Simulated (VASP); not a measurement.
# MoS2 (P6_3/mmc) in VASP: a series of runs, part 2 of 2

VASP 6.6.1. Earlier steps stand in the parts before.

### Step 3. Single point, PBEsol

This run uses another cell than the first one, of 16.18 Å³/atom.

INCAR

```
ALGO = Normal
EDIFF = 1E-6
ENCUT = 520
GGA = PS
ISIF = 2
ISMEAR = -1
LASPH = True
LCHARG = False
LREAL = False
LWAVE = False
NBANDS = 35
NELM = 60
PREC = Accurate
SIGMA = 0.05
```

KPOINTS

```
k-points
0
Gamma
  10 10 3
```

POSCAR

```
MoS2
1.0
    3.1017339030      0.0000000000      0.0000000000
   -1.5508669515      2.6861803557      0.0000000000
    0.0000000000      0.0000000000     11.6510222198
Mo S
2 4
Direct
    0.6666666667      0.3333333333      0.7500000000
    0.3333333333      0.6666666667      0.2500000000
    0.6666666667      0.3333333333      0.3842286094
    0.3333333333      0.6666666667      0.8842286094
    0.6666666667      0.3333333333      0.1157713906
    0.3333333333      0.6666666667      0.6157713906
```

Potentials or basis: VASP PAW PBE potentials, release 64 (Mo_sv, S).

Run with:

```console
$ cat potpaw_PBE.64/Mo_sv/POTCAR potpaw_PBE.64/S/POTCAR > POTCAR
$ mpirun -np 1 vasp_std > vasp.out
```

OUTCAR:

```text
EDIFF = 1E-6
   ENCUT = 520
   GGA = PS
   ISIF = 2
   ISMEAR = -1
   LASPH = True
   LREAL = False
   NELM = 60
   PREC = Accurate

 ion  position               nearest neighbor table
   1  0.667  0.333  0.750-   4 2.38   6 2.38   4 2.38   6 2.38   4 2.38   6 2.38
   2  0.333  0.667  0.250-   3 2.38   5 2.38   3 2.38   5 2.38   3 2.38   5 2.38
   3  0.667  0.333  0.384-   2 2.38   2 2.38   2 2.38
   4  0.333  0.667  0.884-   1 2.38   1 2.38   1 2.38
   5  0.667  0.333  0.116-   2 2.38   2 2.38   2 2.38
   6  0.333  0.667  0.616-   1 2.38   1 2.38   1 2.38

  LATTYP: Found a hexagonal cell.
 ALAT       =     3.1017339030
 C/A-ratio  =     3.7562932812

  Lattice vectors:

 A1 = (   3.1017339030,   0.0000000000,   0.0000000000)
 A2 = (  -1.5508669515,   2.6861803557,   0.0000000000)
 A3 = (   0.0000000000,   0.0000000000,  11.6510222198)

Analysis of symmetry for initial positions (statically):
=====================================================================
 Subroutine PRICEL returns:
 Original cell was already a primitive cell.

 Routine SETGRP: Setting up the symmetry group for a
 hexagonal supercell.

 Subroutine GETGRP returns: Found 24 space group operations
 (whereof 12 operations were pure point group operations)
 out of a pool of 24 trial point group operations.

The static configuration has the point symmetry D_3d.
 The point group associated with its full space group is D_6h.

Analysis of symmetry for dynamics (positions and initial velocities):
=====================================================================
 Subroutine PRICEL returns:
 Original cell was already a primitive cell.

 Routine SETGRP: Setting up the symmetry group for a
 hexagonal supercell.

 Subroutine GETGRP returns: Found 24 space group operations
 (whereof 12 operations were pure point group operations)
 out of a pool of 24 trial point group operations.

The dynamic configuration has the point symmetry D_3d.
[... 129 lines left out ...]
  volume/ion in A,a.u.               =      16.18       109.18
  Fermi-wavevector in a.u.,A,eV,Ry     =   1.329560  2.512505 24.051434  1.767731
  Thomas-Fermi vector in A             =   2.458713
   LORBIT       =      0    0 simple, 1 ext, 2 COOP (PROOUT), +10 PAW based schemes
   GGA     = PS    functional components
   LHFCALC =     F    Hartree Fock is set to
   AEXX    =    0.0000 exact exchange contribution
   IVDW    =     0    specifies the selected vdW correction
   LEPSILON=     F    determine dielectric tensor
   LRPA    =     F    only Hartree local field effects (RPA)
 non-spin polarized calculation
  energy-cutoff  :      520.00
  volume of cell :       97.07
 maximum number of plane-waves:      2628
 NGX is ok and might be reduce to    24

 number of electron      51.9999996 magnetization

 Free energy of the ion-electron system (eV)
  ---------------------------------------------------
  ext. energy  EPLUGINS =         0.00000000
  ---------------------------------------------------
  free energy    TOTEN  =       -46.77701454 eV

  energy without entropy =      -46.77696292  energy(sigma->0) =      -46.77698873

 E-fermi :   9.1591     XC(G=0): -11.5923

 val. band max:        8.9239910186   @ k =   0.0000   0.0000   0.0000
 cond. band min:       9.4808298738   @ k =   0.2000   0.2000   0.0000
 fundamental gap:      0.5568388552
 Fermi energy:         9.1591205674

 k-point     1 :       0.0000    0.0000    0.0000
  band No.  band energies     occupation
      1     -52.6119      2.00000
      2     -52.6119      2.00000
      3     -26.8538      2.00000
      4     -26.8535      2.00000
      5     -26.5426      2.00000
      6     -26.5426      2.00000
[... 901 lines left out ...]
     34      12.7455      0.00000
     35      14.7074      0.00000

 [... further k-points ...]

------------------------ aborting loop because EDIFF is reached ----------------------------------------

  FORCE on cell =-STRESS in cart. coord.  units (eV):
  Direction    XX          YY          ZZ          XY          YZ          ZX
  --------------------------------------------------------------------------------------
  -------------------------------------------------------------------------------------
  Total        3.0206331      3.0206331      2.9963285      0.0000000      0.0000000      0.0000000
  in kB       49.8545527     49.8545527     49.4534137      0.0000000      0.0000000      0.0000000
  external PRESSURE =      49.7208397 kB  Pullay stress =       0.0000000 kB

 VOLUME and BASIS-vectors are now :
 -----------------------------------------------------------------------------
  energy-cutoff  :      520.00
  volume of cell :       97.07
      direct lattice vectors                 reciprocal lattice vectors
     3.101733903  0.000000000  0.000000000     0.322400319  0.186137911  0.000000000
    -1.550866951  2.686180356  0.000000000     0.000000000  0.372275822  0.000000000
     0.000000000  0.000000000 11.651022220     0.000000000  0.000000000  0.085829379

 POSITION                                       TOTAL-FORCE (eV/Angst)
 -----------------------------------------------------------------------------------
      1.55087      0.89539      8.73827         0.000000     -0.000000     -0.000000
     -0.00000      1.79079      2.91276        -0.000000      0.000000     -0.000000
      1.55087      0.89539      4.47666         0.000000      0.000000     -0.003785
     -0.00000      1.79079     10.30217        -0.000000     -0.000000     -0.003785
      1.55087      0.89539      1.34886         0.000000      0.000000      0.003785
     -0.00000      1.79079      7.17437        -0.000000     -0.000000      0.003785
 -----------------------------------------------------------------------------------
    total drift:                               -0.000000      0.000000     -0.000000

  FREE ENERGIE OF THE ION-ELECTRON SYSTEM (eV)
  ---------------------------------------------------
  free  energy   TOTEN  =       -46.7770145432 eV

  energy  without entropy=      -46.7769629204  energy(sigma->0) =      -46.77698873
```

OSZICAR:

```text
N       E                     dE             d eps       ncg     rms          rms(c)
DAV:   1     0.448352932887E+03    0.44835E+03   -0.29468E+04  2120   0.143E+03
DAV:   2    -0.264499049738E+02   -0.47480E+03   -0.45809E+03  2347   0.377E+02
DAV:   3    -0.490688756633E+02   -0.22619E+02   -0.22202E+02  2340   0.751E+01
DAV:   4    -0.495109533410E+02   -0.44208E+00   -0.44094E+00  2348   0.107E+01
DAV:   5    -0.495181091557E+02   -0.71558E-02   -0.71536E-02  2323   0.136E+00    0.387E+01
DAV:   6    -0.474285489571E+02    0.20896E+01   -0.10388E+01  2148   0.210E+01    0.130E+01
DAV:   7    -0.471580257291E+02    0.27052E+00   -0.50409E+00  2083   0.135E+01    0.872E+00
DAV:   8    -0.467769262490E+02    0.38110E+00   -0.89863E-01  2139   0.637E+00    0.329E+00
DAV:   9    -0.467864405057E+02   -0.95143E-02   -0.10546E-01  2290   0.160E+00    0.145E+00
DAV:  10    -0.467771049091E+02    0.93356E-02   -0.37373E-02  2173   0.129E+00    0.366E-01
DAV:  11    -0.467771123219E+02   -0.74128E-05   -0.20853E-03  2206   0.263E-01    0.140E-01
DAV:  12    -0.467770270598E+02    0.85262E-04   -0.19828E-04  2191   0.703E-02    0.109E-01
DAV:  13    -0.467770156624E+02    0.11397E-04   -0.16571E-04  2207   0.639E-02    0.195E-02
DAV:  14    -0.467770146239E+02    0.10385E-05   -0.14272E-05  2127   0.214E-02    0.300E-02
DAV:  15    -0.467770145432E+02    0.80701E-07   -0.90321E-07  1282   0.473E-03
   1 F= -.46777015E+02 E0= -.46776989E+02  d E =-.516228E-04
```

stdout:

```text
POSCAR found type information on POSCAR MoS
 POSCAR found :  2 types and       6 ions
 scaLAPACK will be used
 -----------------------------------------------------------------------------
|                                                                             |
|                                                                             |
|     You enforced a specific xc type in the INCAR file but a different       |
|     I HOPE YOU KNOW WHAT YOU ARE DOING!                                     |
|                                                                             |
 -----------------------------------------------------------------------------

 LDA part: xc-table for (Slater+PW92), standard interpolation
 POSCAR, INCAR and KPOINTS ok, starting setup
 FFT: planning ... GRIDC
 FFT: planning ... GRID_SOFT
 FFT: planning ... GRID
 WAVECAR not read
 entering main loop
```

Wall time 47 s (1 thread of Intel Xeon 6975P-C (Granite Rapids), shared host); peak memory 0.25 GiB.

Results:

- Free energy: -46.7770 eV
- Pressure: 5.0 GPa
- Largest force: 0.004 eV/Å
- Band gap on the k mesh: 0.56 eV (least direct gap 1.99 eV)

Forces in eV/Å, atoms in the order of the input:
```
Mo   0.000  0.000  0.000
Mo   0.000  0.000  0.000
S    0.000  0.000 -0.004
S    0.000  0.000 -0.004
S    0.000  0.000  0.004
S    0.000  0.000  0.004
```

Levels at points of the mesh, in eV from the valence-band top:
| k point | band 22 | band 23 | band 24 | band 25 | band 26 | band 27 | band 28 | band 29 | band 30 | band 31 |
| --- | --- | --- | --- | --- | --- | --- | --- | --- | --- | --- |
| (0.00, 0.00, 0.00) | -2.25 | -2.25 | -1.63 | -0.94 | 0.00 | 2.05 | 2.05 | 2.10 | 2.10 | 2.14 |
| (0.50, 0.00, 0.00) | -2.73 | -1.95 | -1.75 | -1.53 | -1.53 | 1.63 | 1.71 | 1.92 | 2.39 | 2.69 |

Caveat: the cell stands under pressure; the PAW data sets were made with another functional, which shifts forces and pressure a little. A k mesh can miss the band edges.
